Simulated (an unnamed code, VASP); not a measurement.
## One calculation of Sn32O63, two programs

```
Sn O
1.0
     0.00000    9.65434    6.47644
     9.65434    0.00000    6.47644
     9.65434    9.65434    0.00000
Sn O
32 63
Direct
  0.12490 0.12509 0.12273
  0.36535 0.36552 0.37556
  0.00001 0.00021 0.99977
  0.24876 0.24895 0.24889
  0.12204 0.12222 0.62788
  0.37374 0.37394 0.88038
  0.00003 0.00020 0.49789
  0.25019 0.25038 0.74839
  0.12466 0.62533 0.12562
  0.37377 0.87561 0.37503
  0.00079 0.50085 0.99988
  0.24880 0.75144 0.24993
  0.12463 0.62646 0.62418
  0.37489 0.87555 0.87539
  0.99925 0.49958 0.50127
  0.25053 0.74970 0.75067
  0.62514 0.12487 0.12561
  0.87542 0.37395 0.37503
  0.50065 0.00099 0.99987
  0.75125 0.24898 0.24994
  0.62628 0.12481 0.62418
  0.87537 0.37510 0.87538
  0.49939 0.99943 0.50127
  0.74952 0.25073 0.75066
  0.63470 0.63489 0.10621
  0.87515 0.87533 0.37248
  0.50002 0.50021 0.00080
  0.74984 0.75004 0.24873
  0.62630 0.62648 0.62783
  0.87801 0.87820 0.87190
  0.50003 0.50020 0.51455
  0.75129 0.75147 0.74637
  0.02770 0.22134 0.37439
  0.27857 0.47109 0.12939
  0.22116 0.02789 0.37436
  0.47088 0.27877 0.12941
  0.00004 0.00021 0.15186
  0.24403 0.24418 0.40591
  0.00003 0.00021 0.34447
  0.24833 0.24853 0.09809
  0.02895 0.22232 0.87391
  0.28303 0.47403 0.61405
  0.22214 0.02913 0.87389
  0.47386 0.28320 0.61405
  0.00003 0.00020 0.65199
  0.25239 0.25257 0.89982
  0.00002 0.00021 0.84729
  0.24903 0.24922 0.59571
  0.02817 0.72079 0.37458
  0.27946 0.97207 0.12330
  0.22571 0.52733 0.37717
  0.47291 0.77454 0.12996
  0.00006 0.50010 0.15369
  0.24904 0.75120 0.40263
  0.99827 0.50038 0.34794
  0.25071 0.74953 0.09741
  0.02878 0.72236 0.87452
  0.27788 0.97144 0.62542
  0.22243 0.52795 0.87619
  0.47228 0.77780 0.62634
  0.99998 0.50032 0.65362
  0.25092 0.74932 0.90407
  0.00174 0.50007 0.84636
  0.25319 0.74705 0.59674
  0.52714 0.22588 0.37717
  0.77434 0.47309 0.13000
  0.72060 0.02834 0.37459
  0.97188 0.27963 0.12332
  0.49991 0.00026 0.15368
  0.75101 0.24921 0.40263
  0.50017 0.99848 0.34794
  0.74931 0.25093 0.09741
  0.52776 0.22262 0.87621
  0.77761 0.47248 0.62635
  0.72216 0.02898 0.87448
  0.97126 0.27806 0.62540
  0.50014 0.00015 0.65362
  0.74913 0.25111 0.90407
  0.49986 0.00195 0.84635
  0.74684 0.25339 0.59674
  0.52619 0.71720 0.37089
  0.77790 0.97129 0.12495
  0.71701 0.52637 0.37088
  0.97109 0.77809 0.12495
  0.50004 0.50020 0.16137
  0.74767 0.74783 0.40456
  0.75102 0.75122 0.09372
  0.52915 0.72166 0.87881
  0.77889 0.97253 0.62320
  0.72146 0.52935 0.87880
  0.97234 0.77908 0.62319
  0.50003 0.50020 0.66005
  0.75605 0.75619 0.89389
  0.50002 0.50021 0.84933
  0.75171 0.75190 0.59472
```

Alike in both runs: functional PBE; k mesh 1 × 1 × 1; occupations fermi-dirac, width 0.01 eV; no spin polarisation.

The unnamed code relaxed the structure, and its values are those at the end. VASP's run is a single point on that final structure, the one shown.

```csv
,VASP,unnamed code
version,VASP 6.6.1,unnamed code
potentials or method,"VASP PAW PBE potentials, release 64 (Sn_d, O), cutoff 520 eV",plane-wave PAW DFT
valence electrons in the cell,826,826
```

```csv
,VASP,unnamed code,unnamed code less VASP
rms of the force components (eV/Å),0.010,0.001,-0.0086
```

How long it took:

|  | unnamed code | VASP |
| --- | --- | --- |
| wall time | 9.1 s | not given |
| run on | 4 threads | 1 core |
| processor | AMD EPYC 7R13 (Zen 3) | AMD EPYC 9R45 (Zen 5) |
| GPUs | 1 NVIDIA H100 GPU | none |
| launch command | not recorded | `mpirun -np 1 vasp_gam > vasp.out` |

Each run was timed once on a shared host, so it is rough. The unnamed code's time covers its whole relaxation, of 5 steps. The unnamed code was a development build.
